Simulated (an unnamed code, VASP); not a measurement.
# Two plane-wave programs on Al2Cu

Contents of INCAR:

```
  ALGO = Normal
  EDIFF = 1E-6
  ENCUT = 520
  GGA = PE
  ISIF = 2
  ISMEAR = 0
  LASPH = True
  LCHARG = False
  LREAL = False
  LWAVE = False
  NBANDS = 26
  NELM = 100
  PREC = Accurate
  SIGMA = 0.1
```

KPOINTS

```
k-points
0
Gamma
  6 6 6
```

Contents of POSCAR:

```
Al2Cu
1.0
   -2.9988978291      2.9988978291      2.3927372905
    2.9988978291     -2.9988978291      2.3927372905
    2.9988978291      2.9988978291     -2.3927372905
Al Cu
4 2
Direct
    0.8413930800      0.6586069200      0.5000000000
    0.6586069200      0.1586069200      0.8172138300
    0.3413930800      0.8413930800      0.1827861700
    0.1586069200      0.3413930800      0.5000000000
    0.2500000000      0.2500000000      0.0000000000
    0.7500000000      0.7500000000      0.0000000000
```

Input for the unnamed code:

```yaml
crystal:
  lattice:
    - [-2.9988978291, 2.9988978291, 2.3927372905]
    - [2.9988978291, -2.9988978291, 2.3927372905]
    - [2.9988978291, 2.9988978291, -2.3927372905]
  atoms:
    - { symbol: Al, position: [0.84139308, 0.65860692, 0.5] }
    - { symbol: Al, position: [0.65860692, 0.15860692, 0.81721383] }
    - { symbol: Al, position: [0.34139308, 0.84139308, 0.18278617] }
    - { symbol: Al, position: [0.15860692, 0.34139308, 0.5] }
    - { symbol: Cu, position: [0.25, 0.25, 0.0] }
    - { symbol: Cu, position: [0.75, 0.75, 0.0] }
basis:
  ecutwfc: 420
kpoints:
  mp_grid: { grid: [6, 6, 6] }
hamiltonian:
  xc: pbe
scf:
  occupations: { method: gaussian, width: 0.1 }
  lower_state_search: "off"
output:
  forces: true
  stress: true
  eigenvalues: true
```

Alike in both runs: task single point; functional PBE; k mesh 6 × 6 × 6; occupations gaussian, width 0.1 eV; no spin polarisation.

```csv
,VASP,unnamed code
version,VASP 6.6.1,unnamed code
potentials or method,"VASP PAW PBE potentials, release 64 (Al, Cu)","scalar-relativistic, plane waves, PAW"
plane-wave cutoff (eV),520,420
valence electrons in the cell,34,50
```

VASP gave:

| Property | Result |
| --- | --- |
| gap on the k mesh at the Fermi level (eV) | none |
| pressure (GPa) | 4.4 |
| traceless stress, the component that is largest in VASP (GPa) | 2.54 |
| rms of the force components (eV/Å) | 0.025 |

Task: Estimate the unnamed code's values.

Result: gap on the k mesh at the Fermi level (eV): none; pressure (GPa): 4.3; traceless stress, the component that is largest in VASP (GPa): 2.63; rms of the force components (eV/Å): 0.024.

Atom by atom the forces differ by 0.002 eV/Å (rms over components). A gap of «none» marks a metal or a gap that the smearing closes. With one functional, cell and mesh, what is left measures potentials, basis and numerics. VASP's potentials hold 34 valence electrons a cell and the unnamed code's 50, so a difference there can come from the potentials and not from the codes.

How long it took:

|  | unnamed code | VASP |
| --- | --- | --- |
| wall time | 2.6 s | not given |
| run on | 1 thread | 1 core |
| processor | Intel Xeon 6975P-C (Granite Rapids) | Intel Xeon 6975P-C (Granite Rapids) |
| launch command | `dft run input.yaml --threads 1 --pin off --max-ram 2560MiB --backend cpu --events-out ev --progress --plain --runs-dir out` | `mpirun -np 1 vasp_std > vasp.out` |

Each run was timed once on a shared host, so it is rough. A run may also have computed things that aren't shown. The unnamed code was a development build.
